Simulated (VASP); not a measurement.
# BaTa3O2 (P6/mmm) in VASP: relaxation of cell and atoms with PBE

Aim: the relaxation of cell and atoms of BaTa3O2 with PBE.

Everything below comes from runs of VASP 6.6.1. Logs are shortened: lines on timing, memory, paths and dates and some standing lists are left out, and cuts for length are marked.

## Step 1: The cell of the first run

The structure is hexagonal, space group P6/mmm (No. 191). Conventional cell: a = 5.644 Å, b = 5.644 Å, c = 3.643 Å, α = 90.00°, β = 90.00°, γ = 120.00°. Ba (site symmetry 6/mmm) has 6 O at 3.26 Å and 12 Ta at 3.36 Å and 2 Ba at 3.64 Å within 4.3 Å. Within 3.2 Å of Ta (site symmetry mmm) lie 4 O at 2.44 Å and 4 Ta at 2.82 Å. O (site symmetry -6m2) has 6 Ta at 2.44 Å and 3 O at 3.26 Å and 3 Ba at 3.26 Å within 3.3 Å.

The cell was generated, and may not be a known phase.

## Step 2: Relaxation of cell and atoms, PBE

Input file INCAR:

```
PREC = Accurate
ENCUT = 600
EDIFF = 1E-6
ISMEAR = 0
SIGMA = 0.1
LREAL = False
LASPH = True
NELM = 60
ALGO = Normal
ISIF = 3
LWAVE = False
LCHARG = False
GGA = PE
IBRION = 2
NSW = 100
EDIFFG = -0.01
```

Input file KPOINTS:

```
regular mesh
0
Gamma
  12 12 10
```

Input file POSCAR:

```
BaTa3O2
1.0
    5.6438431600      0.0000000000      0.0000000000
   -2.8219215800      4.8877115500      0.0000000000
    0.0000000000      0.0000000000      3.6428802100
Ba Ta O
1 3 2
Direct
    0.0000000000      0.0000000000      0.0000000000
    0.5000000000      0.0000000000      0.5000000000
    0.5000000000      0.5000000000      0.5000000000
    0.0000000000      0.5000000000      0.5000000000
    0.3333333300      0.6666666700      0.0000000000
    0.6666666700      0.3333333300      0.0000000000
```

Potentials or basis: VASP PAW PBE potentials, release 64 (Ba_sv, Ta_pv, O).

The run is started by

```console
$ cat potpaw_PBE.64/Ba_sv/POTCAR potpaw_PBE.64/Ta_pv/POTCAR potpaw_PBE.64/O/POTCAR > POTCAR
$ mpirun -np 1 vasp_std > vasp.out
```

OUTCAR:

```text
PREC = Accurate
   ENCUT = 600
   EDIFF = 1E-6
   ISMEAR = 0
   LREAL = False
   LASPH = True
   NELM = 60
   ISIF = 3
   GGA = PE
   IBRION = 2
   NSW = 100
   EDIFFG = -0.01

 ion  position               nearest neighbor table
   1  0.000  0.000  0.000-   5 3.26   6 3.26   5 3.26   6 3.26   6 3.26   5 3.26   3 3.36   4 3.36
                             4 3.36   3 3.36   4 3.36   4 3.36   3 3.36   3 3.36   2 3.36   2 3.36
   2  0.500  0.000  0.500-   5 2.44   6 2.44   5 2.44   6 2.44   3 2.82   4 2.82   3 2.82   4 2.82
                             1 3.36   1 3.36   1 3.36   1 3.36
   3  0.500  0.500  0.500-   5 2.44   6 2.44   5 2.44   6 2.44   2 2.82   2 2.82   4 2.82   4 2.82
                             1 3.36   1 3.36   1 3.36   1 3.36
   4  0.000  0.500  0.500-   5 2.44   6 2.44   5 2.44   6 2.44   2 2.82   2 2.82   3 2.82   3 2.82
                             1 3.36   1 3.36   1 3.36   1 3.36
   5  0.333  0.667  0.000-   2 2.44   2 2.44   4 2.44   4 2.44   3 2.44   3 2.44   1 3.26   1 3.26
                             1 3.26
   6  0.667  0.333  0.000-   2 2.44   2 2.44   4 2.44   4 2.44   3 2.44   3 2.44   1 3.26   1 3.26
                             1 3.26

  LATTYP: Found a hexagonal cell.
 ALAT       =     5.6438431600
 C/A-ratio  =     0.6454609221

  Lattice vectors:

 A1 = (   5.6438431600,   0.0000000000,   0.0000000000)
 A2 = (  -2.8219215800,   4.8877115500,   0.0000000000)
 A3 = (   0.0000000000,   0.0000000000,   3.6428802100)

Analysis of symmetry for initial positions (statically):
=====================================================================
 Subroutine PRICEL returns:
 Original cell was already a primitive cell.

 Routine SETGRP: Setting up the symmetry group for a
 hexagonal supercell.

 Subroutine GETGRP returns: Found 24 space group operations
 (whereof 24 operations were pure point group operations)
 out of a pool of 24 trial point group operations.

The static configuration has the point symmetry D_6h.

Analysis of symmetry for dynamics (positions and initial velocities):
=====================================================================
 Subroutine PRICEL returns:
 Original cell was already a primitive cell.

 Routine SETGRP: Setting up the symmetry group for a
 hexagonal supercell.

 Subroutine GETGRP returns: Found 24 space group operations
 (whereof 24 operations were pure point group operations)
 out of a pool of 24 trial point group operations.

The dynamic configuration has the point symmetry D_6h.

 Subroutine INISYM returns: Found 24 space group operations
 (whereof 24 operations are pure point group operations),
 and found     1 'primitive' translations

----------------------------------------------------------------------------------------

                                     Primitive cell

  volume of cell :     100.4906

  direct lattice vectors                    reciprocal lattice vectors
     5.643843160  0.000000000  0.000000000     0.177184229  0.102297362  0.000000000
    -2.821921580  4.887711550  0.000000000     0.000000000  0.204594725  0.000000000
     0.000000000  0.000000000  3.642880210     0.000000000  0.000000000  0.274508066

  length of vectors
     5.643843160  5.643843159  3.642880210     0.204594725  0.204594725  0.274508066

  position of ions in fractional coordinates (direct lattice)
     0.000000000  0.000000000  0.000000000
     0.500000000  0.000000000  0.500000000
     0.500000000  0.500000000  0.500000000
     0.000000000  0.500000000  0.500000000
     0.333333330  0.666666670  0.000000000
     0.666666670  0.333333330  0.000000000

  ion indices of the primitive-cell ions
   primitive index   ion index
                 1           1
                 2           2
                 3           3
                 4           4
                 5           5
                 6           6

----------------------------------------------------------------------------------------

 KPOINTS: regular mesh

Automatic generation of k-mesh.
 Grid dimensions read from file:
 generate k-points for:   12   12   10

 Generating k-lattice:

  Cartesian coordinates                     Fractional coordinates (reciprocal lattice)
     0.014765352  0.008524780  0.000000000     0.083333333  0.000000000  0.000000000
     0.000000000  0.017049560  0.000000000     0.000000000  0.083333333  0.000000000
     0.000000000  0.000000000  0.027450807     0.000000000  0.000000000  0.100000000

  Length of vectors
     0.017049560  0.017049560  0.027450807

  Shift w.r.t. Gamma in fractional coordinates (k-lattice)
     0.000000000  0.000000000  0.000000000

 Subroutine IBZKPT returns following result:
 ===========================================

 Found    114 irreducible k-points:

 Following reciprocal coordinates:
            Coordinates               Weight
  0.000000  0.000000  0.000000      1.000000
  0.083333  0.000000  0.000000      6.000000
  0.166667  0.000000  0.000000      6.000000
  0.250000  0.000000  0.000000      6.000000
  0.333333  0.000000  0.000000      6.000000
  0.416667 -0.000000  0.000000      6.000000
[... 16 lines left out ...]
  0.250000  0.000000  0.100000     12.000000
  0.333333  0.000000  0.100000     12.000000
 [... further k-points ...]
   k-points           NKPTS =    114   k-points in BZ     NKDIM =    114   number of bands    NBANDS=     33
   number of dos      NEDOS =    301   number of ions     NIONS =      6
   total plane-waves  NPLWV =  69120
   dimension x,y,z NGX =    48 NGY =   48 NGZ =   30
   dimension x,y,z NGXF=    96 NGYF=   96 NGZF=   60
   ions per type =               1   3   2
   NGX,Y,Z   is equivalent  to a cutoff of  14.14, 14.14, 13.69 a.u.
   NGXF,Y,Z  is equivalent  to a cutoff of  28.28, 28.28, 27.38 a.u.
 SYSTEM =  unknown system
   PREC   = accura    normal or accurate (medium, high low for compatibility)
   ISTART =      0    job   : 0-new  1-cont  2-samecut
   ICHARG =      2    charge: 1-file 2-atom 10-const
   ISPIN  =      1    spin polarized calculation?
   LNONCOLLINEAR =      F non collinear calculations
   LSORBIT =      F    spin-orbit coupling
   LASPH  =      T    aspherical Exc in radial PAW
   ENCUT  =  600.0 eV  44.10 Ry    6.64 a.u.  11.27 11.27  7.28*2*pi/ulx,y,z
   NELM   =     60;   NELMIN=  2; NELMDL= -5     # of ELM steps
   EDIFF  = 0.1E-05   stopping-criterion for ELM
   LREAL  =      F    real-space projection
   EDIFFG = -.1E-01   stopping-criterion for IOM
   NSW    =    100    number of steps for IOM
   IBRION =      2    ionic relax: 0-MD 1-quasi-New 2-CG
   NFREE  =      1    steps in history (QN), initial steepest desc. (CG)
   ISIF   =      3    stress and relaxation
   ISYM   =      2    0-nonsym 1-usesym 2-fastsym
   POTIM  = 0.5000    time-step for ionic-motion
   TEBEG  =    0.0;   TEEND  =   0.0 temperature during run
   PSTRESS=    0.0 pullay stress
   NELECT =      55.0000    total number of electrons
   NUPDOWN=      -1.0000    fix difference up-down
   EMIN   =  10.00;   EMAX   =-10.00  energy-range for DOS
   EFERMI =   0.00;   METHOD = LEGACY
   ISMEAR =     0;   SIGMA  =   0.10  broadening in eV -4-tet -1-fermi 0-gaus
   EFERMI_NEDOS =   21; number of points for ismear=-14 and -15
   IALGO  =     38    algorithm
   IMIX   =      4    mixing-type and parameters
     AMIX     =   0.40;   BMIX     =  1.00
     AMIX_MAG =   1.60;   BMIX_MAG =  1.00
  volume/ion in A,a.u.               =      16.75       113.02
  Fermi-wavevector in a.u.,A,eV,Ry     =   1.339123  2.530576 24.398667  1.793251
  Thomas-Fermi vector in A             =   2.467540
   LORBIT       =      0    0 simple, 1 ext, 2 COOP (PROOUT), +10 PAW based schemes
   GGA     = PE    functional components
   LHFCALC =     F    Hartree Fock is set to
   AEXX    =    0.0000 exact exchange contribution
   IVDW    =     0    specifies the selected vdW correction
   LEPSILON=     F    determine dielectric tensor
   LRPA    =     F    only Hartree local field effects (RPA)
 conjugate gradient relaxation of ions
 non-spin polarized calculation
 Gauss-broadening in eV      SIGMA  =   0.10
  energy-cutoff  :      600.00
  volume of cell :      100.49
 maximum number of plane-waves:      3399
 NGX is ok and might be reduce to    48

--------------------------------------- Ionic step        1  -------------------------------------------

 number of electron      55.0000009 magnetization

 Free energy of the ion-electron system (eV)
  ---------------------------------------------------
  ext. energy  EPLUGINS =         0.00000000
  ---------------------------------------------------
  free energy    TOTEN  =       -47.59494173 eV

  energy without entropy =      -47.56725598  energy(sigma->0) =      -47.58109886

------------------------ aborting loop because EDIFF is reached ----------------------------------------

  FORCE on cell =-STRESS in cart. coord.  units (eV):
  Direction    XX          YY          ZZ          XY          YZ          ZX
  --------------------------------------------------------------------------------------
  -------------------------------------------------------------------------------------
  Total       -1.7485345     -1.7485345     -0.5179470      0.0000000     -0.0000000      0.0000000
  in kB      -27.8778568    -27.8778568     -8.2579172      0.0000000     -0.0000000      0.0000000
  external PRESSURE =     -21.3378769 kB  Pullay stress =       0.0000000 kB

 VOLUME and BASIS-vectors are now :
 -----------------------------------------------------------------------------
  energy-cutoff  :      600.00
  volume of cell :      100.49
      direct lattice vectors                 reciprocal lattice vectors
     5.643843160  0.000000000  0.000000000     0.177184229  0.102297362  0.000000000
    -2.821921580  4.887711550  0.000000000     0.000000000  0.204594725  0.000000000
     0.000000000  0.000000000  3.642880210     0.000000000  0.000000000  0.274508066
[... 281 lines left out ...]
 POSITION                                       TOTAL-FORCE (eV/Angst)
 -----------------------------------------------------------------------------------
      0.00000      0.00000      0.00000        -0.000000      0.000000     -0.000000
      2.78275      0.00000      1.85625        -0.000000      0.000000     -0.000000
      1.39137      2.40993      1.85625        -0.000000      0.000000     -0.000000
     -1.39137      2.40993      1.85625        -0.000000      0.000000     -0.000000
     -0.00000      3.21324      3.71251         0.000000     -0.000000     -0.000000
      2.78275      1.60662      0.00000        -0.000000     -0.000000      0.000000
 -----------------------------------------------------------------------------------
    total drift:                               -0.000000      0.000000     -0.000000

  FREE ENERGIE OF THE ION-ELECTRON SYSTEM (eV)
  ---------------------------------------------------
  free  energy   TOTEN  =       -47.6172288352 eV

  energy  without entropy=      -47.5916630035  energy(sigma->0) =      -47.60444592

--------------------------------------- Ionic step        9  -------------------------------------------

 number of electron      55.0000002 magnetization

 Free energy of the ion-electron system (eV)
  ---------------------------------------------------
  ext. energy  EPLUGINS =         0.00000000
  ---------------------------------------------------
  free energy    TOTEN  =       -47.61757572 eV

  energy without entropy =      -47.59207221  energy(sigma->0) =      -47.60482396

 E-fermi :   6.0054     XC(G=0): -11.7224

 val. band max:        6.0032533863   @ k =   0.4167   0.1667   0.5000
 cond. band min:       6.0083210552   @ k =   0.2500   0.1667   0.4000
 fundamental gap:      0.0050676689
 Fermi energy:         6.0053964550

 k-point     1 :       0.0000    0.0000    0.0000
  band No.  band energies     occupation
      1     -29.7062      2.00000
      2     -29.2283      2.00000
      3     -29.0446      2.00000
      4     -29.0446      2.00000
      5     -29.0305      2.00000
      6     -29.0305      2.00000
[... 853 lines left out ...]
     32       7.4736      0.00000
     33       7.5341      0.00000

 [... further k-points ...]
[... 5 lines left out ...]
  --------------------------------------------------------------------------------------
  -------------------------------------------------------------------------------------
  Total       -0.0021534     -0.0021534      0.0047847      0.0000000      0.0000000      0.0000000
  in kB       -0.0347501     -0.0347501      0.0772112      0.0000000      0.0000000      0.0000000
  external PRESSURE =       0.0025703 kB  Pullay stress =       0.0000000 kB

 VOLUME and BASIS-vectors are now :
 -----------------------------------------------------------------------------
  energy-cutoff  :      600.00
  volume of cell :       99.29
      direct lattice vectors                 reciprocal lattice vectors
     5.559476188  0.000000000  0.000000000     0.179873061  0.103849760 -0.000000000
    -2.779738094  4.814647609  0.000000000     0.000000000  0.207699521 -0.000000000
     0.000000000  0.000000000  3.709263230    -0.000000000 -0.000000000  0.269595318

 POSITION                                       TOTAL-FORCE (eV/Angst)
 -----------------------------------------------------------------------------------
      0.00000      0.00000      0.00000        -0.000000      0.000000      0.000000
      2.77974      0.00000      1.85463         0.000000     -0.000000      0.000000
      1.38987      2.40732      1.85463        -0.000000     -0.000000      0.000000
     -1.38987      2.40732      1.85463        -0.000000      0.000000      0.000000
     -0.00000      3.20977      0.00000         0.000000      0.000000     -0.000000
      2.77974      1.60488      0.00000        -0.000000     -0.000000      0.000000
 -----------------------------------------------------------------------------------
    total drift:                               -0.000000      0.000000     -0.000000

  FREE ENERGIE OF THE ION-ELECTRON SYSTEM (eV)
  ---------------------------------------------------
  free  energy   TOTEN  =       -47.6175757161 eV

  energy  without entropy=      -47.5920722100  energy(sigma->0) =      -47.60482396

 reached required accuracy - stopping structural energy minimisation
```

Wall time 58 min (1 thread of Intel Xeon 8259CL, shared host); peak memory 0.58 GiB.

What came out:

* Free energy: -47.6176 eV
* Relaxed volume: 16.55 Å³/atom
* Relaxed cell: a = 5.559 Å, b = 5.559 Å, c = 3.709 Å, α = 90.00°, β = 90.00°, γ = 120.00°
* Space group after relaxing (to 0.1 Å): P6/mmm (No. 191)
* Energy gained by relaxing: 3.8 meV/atom
* Ionic steps: 9
* Pressure after relaxing: 0.0 GPa
* Band gap on the k mesh: zero (an odd number of electrons rules out a gap without spin polarisation)

Step by step:
```csv
step,energy change (eV),largest force (eV/Å),pressure (GPa),volume (Å³)
1,0.0000,0.0000,-2.13,100.49
2,-0.0091,0.0000,1.89,97.28
3,-0.0160,0.0000,0.24,98.52
4,-0.0186,0.0000,0.21,98.66
5,-0.0224,0.0000,0.18,99.05
6,-0.0225,0.0000,0.17,99.12
7,-0.0225,0.0000,0.19,99.14
8,-0.0223,0.0000,-0.36,99.59
9,-0.0226,0.0000,0.00,99.29
```

Final structure:
```
CELL_PARAMETERS angstrom
5.55948 0.00000 0.00000
-2.77974 4.81465 0.00000
0.00000 0.00000 3.70926
ATOMIC_POSITIONS crystal
Ba 0.00000 0.00000 0.00000
Ta 0.50000 0.00000 0.50000
Ta 0.50000 0.50000 0.50000
Ta 0.00000 0.50000 0.50000
O 0.33333 0.66667 0.00000
O 0.66667 0.33333 0.00000
```

Caveat: spin-orbit coupling is left out, which moves the levels of the heavy elements.
